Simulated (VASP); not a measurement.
# InGaSe in VASP: further runs, part 2 of 2

VASP 6.6.1. Earlier steps stand in the parts before.

**4. Single point, PBE**

INCAR reads:

```
SYSTEM = InGaSe
PREC = Accurate ; ENCUT = 500
EDIFF = 1E-6 ; ISMEAR = 0
SIGMA = 0.15 ; LREAL = .False.
LASPH = .True. ; NELM = 120
ALGO = Normal ; ISIF = 2
LWAVE = .False. ; LCHARG = .False.
GGA = PE ; NBANDS = 23
GGA_COMPAT = .False.
```

KPOINTS reads:

```
regular mesh
0
Gamma
  4 4 3
  0 0 0
```

POSCAR reads:

```
InGaSe
1.0
    3.7694247794      0.0000000000      0.0000000000
    0.0000000000      3.7694247794      0.0000000000
    0.0000000000      0.0000000000      6.4816281034
In Ga Se
1 1 1
Direct
    0.0000000000      0.0000000000      0.0000000000
    0.5000000000      0.5000000000      0.5000000000
    0.0000000000      0.0000000000      0.5000000000
```

Potentials or basis: VASP PAW PBE potentials, release 64 (In_d, Ga_d, Se).

On the command line:

```
$ cat potpaw_PBE.64/In_d/POTCAR potpaw_PBE.64/Ga_d/POTCAR potpaw_PBE.64/Se/POTCAR > POTCAR
$ mpirun -np 1 vasp_std > vasp.out
```

OUTCAR:

```text
SYSTEM = InGaSe
   PREC = Accurate
   ENCUT = 500
   EDIFF = 1E-6
   ISMEAR = 0
   LREAL = .False.
   LASPH = .True.
   NELM = 120
   ISIF = 2
   GGA = PE

 ion  position               nearest neighbor table
   1  0.000  0.000  0.000-   3 3.24   3 3.24
   2  0.500  0.500  0.500-   3 2.67   3 2.67   3 2.67   3 2.67
   3  0.000  0.000  0.500-   2 2.67   2 2.67   2 2.67   2 2.67   1 3.24   1 3.24

  LATTYP: Found a simple tetragonal cell.
 ALAT       =     3.7694247794
 C/A-ratio  =     1.7195271116

  Lattice vectors:

 A1 = (   3.7694247794,   0.0000000000,   0.0000000000)
 A2 = (   0.0000000000,   3.7694247794,   0.0000000000)
 A3 = (   0.0000000000,   0.0000000000,   6.4816281034)

Analysis of symmetry for initial positions (statically):
=====================================================================
 Subroutine PRICEL returns:
 Original cell was already a primitive cell.

 Routine SETGRP: Setting up the symmetry group for a
 simple tetragonal supercell.

 Subroutine GETGRP returns: Found 16 space group operations
 (whereof 16 operations were pure point group operations)
 out of a pool of 16 trial point group operations.

The static configuration has the point symmetry D_4h.

Analysis of symmetry for dynamics (positions and initial velocities):
=====================================================================
 Subroutine PRICEL returns:
 Original cell was already a primitive cell.

 Routine SETGRP: Setting up the symmetry group for a
 simple tetragonal supercell.

 Subroutine GETGRP returns: Found 16 space group operations
 (whereof 16 operations were pure point group operations)
 out of a pool of 16 trial point group operations.

The dynamic configuration has the point symmetry D_4h.

 Subroutine INISYM returns: Found 16 space group operations
 (whereof 16 operations are pure point group operations),
[... 100 lines left out ...]
   ISMEAR =     0;   SIGMA  =   0.15  broadening in eV -4-tet -1-fermi 0-gaus
   EFERMI_NEDOS =   21; number of points for ismear=-14 and -15
   IALGO  =     38    algorithm
   IMIX   =      4    mixing-type and parameters
     AMIX     =   0.40;   BMIX     =  1.00
     AMIX_MAG =   1.60;   BMIX_MAG =  1.00
  volume/ion in A,a.u.               =      30.70       207.16
  Fermi-wavevector in a.u.,A,eV,Ry     =   1.150924  2.174931 18.022639  1.324627
  Thomas-Fermi vector in A             =   2.287585
   LORBIT       =      0    0 simple, 1 ext, 2 COOP (PROOUT), +10 PAW based schemes
   GGA     = PE    functional components
   LHFCALC =     F    Hartree Fock is set to
   AEXX    =    0.0000 exact exchange contribution
   IVDW    =     0    specifies the selected vdW correction
   LEPSILON=     F    determine dielectric tensor
   LRPA    =     F    only Hartree local field effects (RPA)
 non-spin polarized calculation
 Gauss-broadening in eV      SIGMA  =   0.15
  energy-cutoff  :      500.00
  volume of cell :       92.09
 maximum number of plane-waves:      2356
 NGX is ok and might be reduce to    28

 number of electron      32.0000011 magnetization

 Free energy of the ion-electron system (eV)
  ---------------------------------------------------
  ext. energy  EPLUGINS =         0.00000000
  ---------------------------------------------------
  free energy    TOTEN  =        -9.06289106 eV

  energy without entropy =       -9.05818258  energy(sigma->0) =       -9.06053682

 E-fermi :   3.6409     XC(G=0):  -8.7529

 val. band max:        3.4428661439   @ k =   0.2500   0.0000   0.0000
 cond. band min:       3.8439453708   @ k =   0.5000   0.5000   0.3333
 fundamental gap:      0.4010792269
 Fermi energy:         3.6409425751

 k-point     1 :       0.0000    0.0000    0.0000
  band No.  band energies     occupation
      1     -11.6736      2.00000
      2     -11.4501      2.00000
      3     -11.4501      2.00000
      4     -11.4111      2.00000
      5     -11.4070      2.00000
      6     -11.0686      2.00000
[... 301 lines left out ...]
     22       9.2229      0.00000
     23       9.3323      0.00000

------------------------ aborting loop because EDIFF is reached ----------------------------------------

  FORCE on cell =-STRESS in cart. coord.  units (eV):
  Direction    XX          YY          ZZ          XY          YZ          ZX
  --------------------------------------------------------------------------------------
  -------------------------------------------------------------------------------------
  Total        0.2487379      0.2487379      0.2150799      0.0000000      0.0000000      0.0000000
  in kB        4.3273134      4.3273134      3.7417626      0.0000000      0.0000000      0.0000000
  external PRESSURE =       4.1321298 kB  Pullay stress =       0.0000000 kB

 VOLUME and BASIS-vectors are now :
 -----------------------------------------------------------------------------
  energy-cutoff  :      500.00
  volume of cell :       92.09
      direct lattice vectors                 reciprocal lattice vectors
     3.769424779  0.000000000  0.000000000     0.265292467  0.000000000  0.000000000
     0.000000000  3.769424779  0.000000000     0.000000000  0.265292467  0.000000000
     0.000000000  0.000000000  6.481628103     0.000000000  0.000000000  0.154282224

 POSITION                                       TOTAL-FORCE (eV/Angst)
 -----------------------------------------------------------------------------------
      0.00000      0.00000      0.00000         0.000000      0.000000      0.000000
      1.88471      1.88471      3.24081         0.000000      0.000000      0.000000
      0.00000      0.00000      3.24081         0.000000      0.000000      0.000000
 -----------------------------------------------------------------------------------
    total drift:                                0.000000      0.000000      0.000000

  FREE ENERGIE OF THE ION-ELECTRON SYSTEM (eV)
  ---------------------------------------------------
  free  energy   TOTEN  =        -9.0628910626 eV

  energy  without entropy=       -9.0581825767  energy(sigma->0) =       -9.06053682
```

stdout:

```text
POSCAR found type information on POSCAR InGaSe
 POSCAR found :  3 types and       3 ions
 scaLAPACK will be used
 LDA part: xc-table for (Slater+PW92), standard interpolation
 POSCAR, INCAR and KPOINTS ok, starting setup
 FFT: planning ... GRIDC
 FFT: planning ... GRID_SOFT
 FFT: planning ... GRID
 WAVECAR not read
 entering main loop
```

It used 19 s of CPU time on 1 thread of Intel(R) Xeon(R) Processor (Emerald Rapids), on a shared host.

What came out:

| Item | Value |
| --- | --- |
| Free energy | -9.0629 eV |
| Pressure | 0.4 GPa |
| Band gap on the k mesh | zero (bands 16 and 17 overlap by 1.29 eV) |

Caveat: the k points lie up to 0.42 Å⁻¹ apart, too coarse for converged energies and pressures of a metal; spin-orbit coupling is left out, which moves the levels of the heavy elements.

**5. Relaxation of cell and atoms, PBE**

INCAR reads:

```
  PREC = Accurate
  ENCUT = 500
  EDIFF = 1E-7
  ISMEAR = 0
  SIGMA = 0.15
  LREAL = F
  LASPH = T
  NELM = 120
  ALGO = Normal
  ISIF = 3
  LWAVE = F
  LCHARG = F
  GGA = PE
  IBRION = 2
  NSW = 36
  EDIFFG = -0.08
  GGA_COMPAT = F
  NELMIN = 4
```

KPOINTS reads:

```
regular mesh
0
Gamma
  4 4 3
```

POSCAR reads:

```
InGaSe
1.0
    4.1097137800      0.0000000000      0.0000000000
    0.0000000000      4.1097137800      0.0000000000
    0.0000000000      0.0000000000      4.6021183100
In Ga Se
1 1 1
Direct
    0.0000000000      0.0000000000      0.0000000000
    0.5000000000      0.5000000000      0.0000000000
    0.5000000000      0.5000000000      0.5000000000
```

On the command line:

```
$ cat potpaw_PBE.64/In_d/POTCAR potpaw_PBE.64/Ga_d/POTCAR potpaw_PBE.64/Se/POTCAR > POTCAR
$ mpirun -np 1 vasp_std > vasp.out
```

Wall time 34 s (1 thread of Intel Xeon 8481C, shared host); peak memory 0.19 GiB.

It converged, with:

- Free energy: -8.6614 eV
- Relaxed volume: 28.53 Å³/atom
- Relaxed cell: a = 4.163 Å, b = 4.163 Å, c = 4.939 Å, α = 90.00°, β = 90.00°, γ = 90.00°
- Space group after relaxing (to 0.1 Å): P4/mmm (No. 123)
- Energy gained by relaxing: 77.3 meV/atom
- Ionic steps: 3
- Pressure after relaxing: 0.0 GPa
- Band gap on the k mesh: zero (bands 16 and 17 overlap by 2.11 eV)

Step by step:
```
step  energy change (eV)  largest force (eV/Å)  pressure (GPa)  volume (Å³)
   1              0.0000                0.0000            5.92        77.73
   2             -0.2027                0.0000           -1.51        88.81
   3             -0.2320                0.0000            0.00        85.60
```

Final structure:
```
In Ga Se
1.0
     4.16320    0.00000    0.00000
     0.00000    4.16320    0.00000
     0.00000    0.00000    4.93871
In Ga Se
1 1 1
Direct
  0.00000 0.00000 0.00000
  0.50000 0.50000 0.00000
  0.50000 0.50000 0.50000
```

Levels at points of the mesh, in eV from the Fermi level:
```
           k point  band 14  band 15  band 16  band 17  band 18  band 19
(0.00, 0.00, 0.00)    -1.59    -1.59    -0.28     2.32     2.32     3.55
(0.50, 0.00, 0.00)    -3.94    -0.97    -0.88     2.21     3.39     3.48
(0.50, 0.50, 0.00)    -3.56    -3.56    -3.33     0.49     0.49     3.65
```

Caveat: the k points lie up to 0.42 Å⁻¹ apart in the final cell, too coarse for converged energies and pressures of a metal; spin-orbit coupling is left out, which moves the levels of the heavy elements.

**6. The runs side by side**

```tsv
task	cell	k mesh	gap on the mesh (eV)	pressure (GPa)	relaxed volume (Å³/atom)
single point	a = 5.139, b = 5.139, c = 5.743 Å, 6 atoms, atomic positions A	2 × 2 × 2	none	-0.1	-
relaxation of cell and atoms	relaxed from a = 3.926, b = 3.926, c = 5.357 Å, 3 atoms, atomic positions B	4 × 4 × 3	none	-0.1	31.22
single point	a = 3.769, b = 3.769, c = 6.482 Å, 3 atoms, atomic positions B	4 × 4 × 3	none	0.4	-
relaxation of cell and atoms	relaxed from a = 4.110, b = 4.110, c = 4.602 Å, 3 atoms, atomic positions C	4 × 4 × 3	none	0.0	28.53
```

Alike in all rows: level PBE; potentials or basis VASP PAW PBE potentials, release 64 (In_d, Ga_d, Se); no spin polarisation; cutoff (eV) 500; smearing gaussian 0.15 eV.

Caveats: all runs use coarse meshes; spin-orbit coupling is left out, which moves the levels of the heavy elements; a cell axis changed by over 15 % at a fixed basis, so the end point is rough (at least some runs).

Absolute energies hang on the potentials; compare differences alone.

The gap in the log of VASP goes by the Fermi energy; the results here count the filled bands.